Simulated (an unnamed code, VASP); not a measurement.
## Two plane-wave programs on CaSe

Contents of POSCAR:

```
CaSe
1.0
    3.6347849189      0.0000000000      0.0000000000
    0.0000000000      3.6347849189      0.0000000000
    0.0000000000      0.0000000000      3.6347849189
Ca Se
1 1
Direct
    0.0000000000      0.0000000000      0.0000000000
    0.5000000000      0.5000000000      0.5000000000
```

INCAR.step1

```
SYSTEM = CaSe
PREC = Accurate
ENCUT = 550
ISMEAR = 0
SIGMA = 0.01
LREAL = .False.
LASPH = .True.
NELM = 120
NBANDS = 15
GGA = PE
ALGO = Normal
EDIFF = 1E-5
LWAVE = .True.
LCHARG = .False.
GGA_COMPAT = .False.
```

Contents of INCAR.step2:

```
SYSTEM = CaSe
PREC = Accurate
ENCUT = 550
EDIFF = 1E-6
ISMEAR = 0
SIGMA = 0.01
LREAL = .False.
LASPH = .True.
NELM = 120
ALGO = Normal
ISIF = 2
LWAVE = .False.
LCHARG = .True.
METAGGA = R2SCAN
LMIXTAU = .True.
IVDW = 13
VDW_S6 = 1.0
VDW_S8 = 0.6018749
VDW_A1 = 0.51559235
VDW_A2 = 5.77342911
LELF = .True.
LVHAR = .True.
NBANDS = 15
ISTART = 1
GGA_COMPAT = .False.
```

KPOINTS

```
Automatic mesh
0
Gamma
  6 6 6
  0 0 0
```

Input for the unnamed code:

```yaml
crystal:
  lattice:
    - [3.6347849189, 0.0, 0.0]
    - [0.0, 3.6347849189, 0.0]
    - [0.0, 0.0, 3.6347849189]
  atoms:
    - { symbol: Ca, position: [0.0, 0.0, 0.0] }
    - { symbol: Se, position: [0.5, 0.5, 0.5] }
kpoints:
  mp_grid: { grid: [6, 6, 6] }
hamiltonian:
  xc: r2scan
  dispersion: d4
scf:
  occupations: { method: fixed }
  n_extra_bands: 4
output:
  forces: true
  stress: true
  eigenvalues: true
```

Alike in both runs: task single point; functional r2SCAN; dispersion D4; k mesh 6 × 6 × 6; no spin polarisation.

|  | VASP | unnamed code |
| --- | --- | --- |
| version | VASP 6.6.1 | unnamed code |
| potentials or method | VASP PAW PBE potentials, release 64 (Ca_sv, Se) | plane waves |
| plane-wave cutoff (eV) | 550 | 500 |
| occupations | gaussian, width 0.01 eV | fixed |
| valence electrons in the cell | 16 | 26 |

```tsv
	VASP	unnamed code	unnamed code less VASP
gap on the k mesh at the Fermi level (eV)	1.24	1.23	-0.008
pressure (GPa)	-0.4	-0.6	-0.23
```

VASP's potentials were made for PBE, not for r2SCAN. VASP's potentials hold 16 valence electrons a cell and the unnamed code's 26, so a difference there can come from the potentials and not from the codes.

Run times:

|  | unnamed code | VASP |
| --- | --- | --- |
| wall time | 1.1 s | not given |
| run on | 4 threads | 1 core |
| processor | Arm Neoverse V1 | Intel Xeon 8259CL |
| launch command | `dft run input.yaml --threads 4 --pin off --max-ram 3686MiB --backend cpu --events-out ev --progress --plain --runs-dir out` | `mpirun -np 1 vasp_std > vasp.out` |

Each run was timed once on a shared host, so it is rough. A time includes anything else that the run computed. The unnamed code was a development build.
